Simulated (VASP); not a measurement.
# SiC (r_r2.b) in VASP: single point with r2SCAN+rVV10

Aim: the single point of SiC (r_r2.b) with r2SCAN+rVV10.

Program: VASP 6.6.1. These are calculated values, not measurements. Logs are shortened: lines on timing, memory, paths and dates and some standing lists are left out, and cuts for length are marked.

### 1 The cell of the first run

The cell holds a slab with vacuum, 2 atoms: a = 3.128 Å, b = 3.128 Å, c = 18.200 Å, α = 90.00°, β = 90.00°, γ = 120.00°.

### 2 Single point, r2SCAN+rVV10

POSCAR

```
SiC
1.0
    3.1280406709      0.0000000000      0.0000000000
   -1.5640203354      2.7089626850      0.0000000000
    0.0000000000      0.0000000000     18.2000000000
Si C
1 1
Direct
    0.3333333333      0.6666666667      0.6095456377
    0.6666666667      0.3333333333      0.6098340060
```

INCAR.step1

```
SYSTEM = SiC
PREC = Accurate ; ENCUT = 580
ISMEAR = 0 ; SIGMA = 0.04
LREAL = .False. ; LASPH = .True.
NELM = 120 ; LDIPOL = .True.
IDIPOL = 3 ; DIPOL = 0.5 0.5 0.610
NBANDS = 11 ; GGA = PE
ALGO = Normal ; EDIFF = 1E-5
LWAVE = .True. ; LCHARG = .False.
GGA_COMPAT = .False. ; NELMDL = -8
```

INCAR.step2

```
SYSTEM = SiC
PREC = Accurate ; ENCUT = 580
EDIFF = 1E-6 ; ISMEAR = 0
SIGMA = 0.04 ; LREAL = .False.
LASPH = .True. ; NELM = 120
ALGO = Normal ; ISIF = 2
LWAVE = .False. ; LCHARG = .True.
LDIPOL = .True. ; IDIPOL = 3
DIPOL = 0.5 0.5 0.610 ; METAGGA = R2SCAN
LMIXTAU = .True. ; LUSE_VDW = .True.
IVDW_NL = 2 ; BPARAM = 11.95
CPARAM = 0.0093 ; LELF = .True.
LVHAR = .True. ; LVACPOTAV = .True.
NBANDS = 11 ; ISTART = 1
GGA_COMPAT = .False.
```

KPOINTS

```
regular mesh
0
Gamma
  12 12 1
  0 0 0
```

Potentials or basis: VASP PAW PBE potentials, release 64 (Si, C).

Started as:

```sh
$ cat potpaw_PBE.64/Si/POTCAR potpaw_PBE.64/C/POTCAR > POTCAR
$ cp INCAR.step1 INCAR
$ mpirun -np 1 vasp_std > vasp.out
$ cp INCAR.step2 INCAR
$ mpirun -np 1 vasp_std > vasp.out
```

OUTCAR:

```text
SYSTEM = SiC
   PREC = Accurate
   ENCUT = 580
   EDIFF = 1E-6
   ISMEAR = 0
   LREAL = .False.
   LASPH = .True.
   NELM = 120
   ISIF = 2
   METAGGA = R2SCAN
   IVDW_NL = 2
   BPARAM = 11.95
   ISTART = 1

 ion  position               nearest neighbor table
   1  0.333  0.667  0.610-   2 1.81   2 1.81   2 1.81
   2  0.667  0.333  0.610-   1 1.81   1 1.81   1 1.81

  LATTYP: Found a hexagonal cell.
 ALAT       =     3.1280406709
 C/A-ratio  =     5.8183386710

  Lattice vectors:

 A1 = (   3.1280406709,   0.0000000000,   0.0000000000)
 A2 = (  -1.5640203354,   2.7089626850,   0.0000000000)
 A3 = (   0.0000000000,   0.0000000000,  18.2000000000)

Analysis of symmetry for initial positions (statically):
=====================================================================
 Subroutine PRICEL returns:
 Original cell was already a primitive cell.

 Routine SETGRP: Setting up the symmetry group for a
 hexagonal supercell.

 Subroutine GETGRP returns: Found  6 space group operations
 (whereof  6 operations were pure point group operations)
 out of a pool of 24 trial point group operations.

The static configuration has the point symmetry C_3v.

Analysis of symmetry for dynamics (positions and initial velocities):
=====================================================================
 Subroutine PRICEL returns:
 Original cell was already a primitive cell.

 Routine SETGRP: Setting up the symmetry group for a
 hexagonal supercell.

 Subroutine GETGRP returns: Found  6 space group operations
 (whereof  6 operations were pure point group operations)
 out of a pool of 24 trial point group operations.

The dynamic configuration has the point symmetry C_3v.

 Subroutine INISYM returns: Found  6 space group operations
 (whereof  6 operations are pure point group operations),
 and found     1 'primitive' translations

----------------------------------------------------------------------------------------

                                     Primitive cell

  volume of cell :     154.2222

  direct lattice vectors                    reciprocal lattice vectors
     3.128040671  0.000000000  0.000000000     0.319688938  0.184572494  0.000000000
    -1.564020335  2.708962685  0.000000000     0.000000000  0.369144989  0.000000000
     0.000000000  0.000000000 18.200000000     0.000000000  0.000000000  0.054945055

  length of vectors
     3.128040671  3.128040671 18.200000000     0.369144989  0.369144989  0.054945055

  position of ions in fractional coordinates (direct lattice)
     0.333333333  0.666666667  0.609545638
     0.666666667  0.333333333  0.609834006

  ion indices of the primitive-cell ions
   primitive index   ion index
                 1           1
                 2           2

----------------------------------------------------------------------------------------

 KPOINTS: regular mesh

Automatic generation of k-mesh.
 Grid dimensions read from file:
 generate k-points for:   12   12    1

 Generating k-lattice:

  Cartesian coordinates                     Fractional coordinates (reciprocal lattice)
     0.026640745  0.015381041  0.000000000     0.083333333 -0.000000000  0.000000000
     0.000000000  0.030762082  0.000000000     0.000000000  0.083333333  0.000000000
     0.000000000  0.000000000  0.054945055     0.000000000  0.000000000  1.000000000

  Length of vectors
     0.030762082  0.030762082  0.054945055

  Shift w.r.t. Gamma in fractional coordinates (k-lattice)
     0.000000000  0.000000000  0.000000000

 Subroutine IBZKPT returns following result:
 ===========================================

 Found     19 irreducible k-points:

 Following reciprocal coordinates:
            Coordinates               Weight
  0.000000  0.000000  0.000000      1.000000
  0.083333  0.000000  0.000000      6.000000
  0.166667  0.000000  0.000000      6.000000
  0.250000 -0.000000  0.000000      6.000000
  0.333333  0.000000  0.000000      6.000000
  0.416667  0.000000  0.000000      6.000000
[... 11 lines left out ...]
  0.333333  0.250000  0.000000     12.000000
  0.333333  0.333333  0.000000      2.000000
   k-points           NKPTS =     19   k-points in BZ     NKDIM =     19   number of bands    NBANDS=     11
   number of dos      NEDOS =    301   number of ions     NIONS =      2
   total plane-waves  NPLWV = 112896
   dimension x,y,z NGX =    28 NGY =   28 NGZ =  144
   dimension x,y,z NGXF=    56 NGYF=   56 NGZF=  288
   ions per type =               1   1
   NGX,Y,Z   is equivalent  to a cutoff of  14.88, 14.88, 13.15 a.u.
   NGXF,Y,Z  is equivalent  to a cutoff of  29.76, 29.76, 26.31 a.u.
 SYSTEM =  SiC
   PREC   = accura    normal or accurate (medium, high low for compatibility)
   ISTART =      1    job   : 0-new  1-cont  2-samecut
   ICHARG =      0    charge: 1-file 2-atom 10-const
   ISPIN  =      1    spin polarized calculation?
   LNONCOLLINEAR =      F non collinear calculations
   LSORBIT =      F    spin-orbit coupling
   LASPH  =      T    aspherical Exc in radial PAW
   ENCUT  =  580.0 eV  42.63 Ry    6.53 a.u.   6.14  6.14 35.74*2*pi/ulx,y,z
   NELM   =    120;   NELMIN=  2; NELMDL=  0     # of ELM steps
   EDIFF  = 0.1E-05   stopping-criterion for ELM
   LREAL  =      F    real-space projection
   EDIFFG = 0.1E-04   stopping-criterion for IOM
   NSW    =      0    number of steps for IOM
   IBRION =     -1    ionic relax: 0-MD 1-quasi-New 2-CG
   NFREE  =      0    steps in history (QN), initial steepest desc. (CG)
   ISIF   =      2    stress and relaxation
   ISYM   =      2    0-nonsym 1-usesym 2-fastsym
   POTIM  = 0.5000    time-step for ionic-motion
   TEBEG  =    0.0;   TEEND  =   0.0 temperature during run
   PSTRESS=    0.0 pullay stress
   NELECT =       8.0000    total number of electrons
   NUPDOWN=      -1.0000    fix difference up-down
   EMIN   =  10.00;   EMAX   =-10.00  energy-range for DOS
   EFERMI =   0.00;   METHOD = LEGACY
   ISMEAR =     0;   SIGMA  =   0.04  broadening in eV -4-tet -1-fermi 0-gaus
   EFERMI_NEDOS =   21; number of points for ismear=-14 and -15
   IALGO  =     38    algorithm
   IMIX   =      4    mixing-type and parameters
     AMIX     =   0.40;   BMIX     =  1.00
     AMIX_MAG =   1.60;   BMIX_MAG =  1.00
  volume/ion in A,a.u.               =      77.11       520.37
  Fermi-wavevector in a.u.,A,eV,Ry     =   0.610552  1.153776  5.071892  0.372774
  Thomas-Fermi vector in A             =   1.666154
   LORBIT       =      0    0 simple, 1 ext, 2 COOP (PROOUT), +10 PAW based schemes
   METAGGA = R2SCAN    functional components
   LHFCALC =     F    Hartree Fock is set to
   AEXX    =    0.0000 exact exchange contribution
   IVDW_NL    =     2    kernel type
   BPARAM     =11.9500
   IVDW    =     0    specifies the selected vdW correction
   LEPSILON=     F    determine dielectric tensor
   LRPA    =     F    only Hartree local field effects (RPA)
 non-spin polarized calculation
 Gauss-broadening in eV      SIGMA  =   0.04
  energy-cutoff  :      580.00
  volume of cell :      154.22
 maximum number of plane-waves:      4932
 NGX is ok and might be reduce to    28
   NGX = 13   NGY = 13   NGZ = 71

 number of electron       8.0000000 magnetization

 dipolmoment           0.000000      0.000000      0.001224 electrons x Angstroem

 Free energy of the ion-electron system (eV)
  ---------------------------------------------------
  ext. energy  EPLUGINS =         0.00000000
  ---------------------------------------------------
  free energy    TOTEN  =       -17.89127229 eV

  energy without entropy =      -17.89127229  energy(sigma->0) =      -17.89127229

 E-fermi :  -3.1638     XC(G=0):  -2.3475

 val. band max:       -3.4135567054   @ k =   0.3333   0.3333   0.0000
 cond. band min:      -0.6868605344   @ k =   0.3333   0.3333   0.0000
 fundamental gap:      2.7266961710
 Fermi energy:        -3.1637750547

 k-point     1 :       0.0000    0.0000    0.0000
  band No.  band energies     occupation
      1     -17.7318      2.00000
      2      -7.2867      2.00000
      3      -4.8516      2.00000
      4      -4.8516      2.00000
      5      -0.0716      0.00000
      6       1.7784      0.00000
      7       1.9803      0.00000
      8       2.9245      0.00000
      9       3.3324      0.00000
     10       4.4297      0.00000
     11       4.4297      0.00000

 k-point     2 :       0.0833    0.0000    0.0000
  band No.  band energies     occupation
      1     -17.6158      2.00000
      2      -7.1629      2.00000
      3      -5.3745      2.00000
      4      -4.9906      2.00000
      5       0.1344      0.00000
      6       1.9066      0.00000
      7       2.1316      0.00000
      8       3.0960      0.00000
      9       3.4423      0.00000
     10       4.1667      0.00000
     11       4.8037      0.00000

 k-point     3 :       0.1667    0.0000    0.0000
  band No.  band energies     occupation
      1     -17.2723      2.00000
      2      -6.7957      2.00000
      3      -6.6216      2.00000
      4      -5.3355      2.00000
      5       0.5916      0.00000
      6       2.2620      0.00000
      7       2.5269      0.00000
      8       3.1216      0.00000
      9       3.6704      0.00000
     10       4.1086      0.00000
     11       4.9695      0.00000
[... 197 lines left out ...]
 k-point    18 :       0.3333    0.2500    0.0000
  band No.  band energies     occupation
      1     -14.4634      2.00000
      2     -10.9266      2.00000
      3      -8.7216      2.00000
      4      -3.6866      2.00000
      5      -0.4989      0.00000
      6       3.7017      0.00000
      7       4.3290      0.00000
      8       5.4052      0.00000
      9       7.0233      0.00000
     10       7.2509      0.00000
     11       7.5678      0.00000

 k-point    19 :       0.3333    0.3333    0.0000
  band No.  band energies     occupation
      1     -14.2502      2.00000
      2     -10.9178      2.00000
      3      -9.1952      2.00000
      4      -3.4136      2.00000
      5      -0.6869      0.00000
      6       3.9162      0.00000
      7       4.2159      0.00000
      8       5.8885      0.00000
      9       7.5874      0.00000
     10       8.4646      0.00000
     11       8.5061      0.00000

------------------------ aborting loop because EDIFF is reached ----------------------------------------

  FORCE on cell =-STRESS in cart. coord.  units (eV):
  Direction    XX          YY          ZZ          XY          YZ          ZX
  --------------------------------------------------------------------------------------
  -------------------------------------------------------------------------------------
  Total       -2.0438454     -2.0438454     -0.0200665     -0.0000000      0.0000000      0.0000000
  in kB      -21.2330228    -21.2330228     -0.2084656     -0.0000000      0.0000000      0.0000000
  external PRESSURE =     -14.2248370 kB  Pullay stress =       0.0000000 kB

 VOLUME and BASIS-vectors are now :
 -----------------------------------------------------------------------------
  energy-cutoff  :      580.00
  volume of cell :      154.22
      direct lattice vectors                 reciprocal lattice vectors
     3.128040671  0.000000000  0.000000000     0.319688938  0.184572494  0.000000000
    -1.564020335  2.708962685  0.000000000     0.000000000  0.369144989  0.000000000
     0.000000000  0.000000000 18.200000000     0.000000000  0.000000000  0.054945055

 POSITION                                       TOTAL-FORCE (eV/Angst)
 -----------------------------------------------------------------------------------
     -0.00000      1.80598     11.09373         0.000000      0.000000      0.033666
      1.56402      0.90299     11.09898        -0.000000     -0.000000     -0.033666
 -----------------------------------------------------------------------------------
    total drift:                                0.000000     -0.000000      0.000027

  FREE ENERGIE OF THE ION-ELECTRON SYSTEM (eV)
  ---------------------------------------------------
  free  energy   TOTEN  =       -17.8912722872 eV

  energy  without entropy=      -17.8912722872  energy(sigma->0) =      -17.89127229

 vacuum level on the upper side and lower side of the slab         1.810         1.784
```

It took 10 min on 1 thread of AMD EPYC 7R43 (Zen 3), shared host; peak memory 0.72 GiB.

What came out:

```
Free energy            : -17.8913 eV
Largest force          : 0.034 eV/Å
Band gap on the k mesh : 2.73 eV, direct
```

Forces in eV/Å, atoms in the order of the input:
```
Si   0.000  0.000  0.034
C    0.000  0.000 -0.034
```

Caveat: the PAW data sets were made with another functional, which shifts forces and pressure a little.
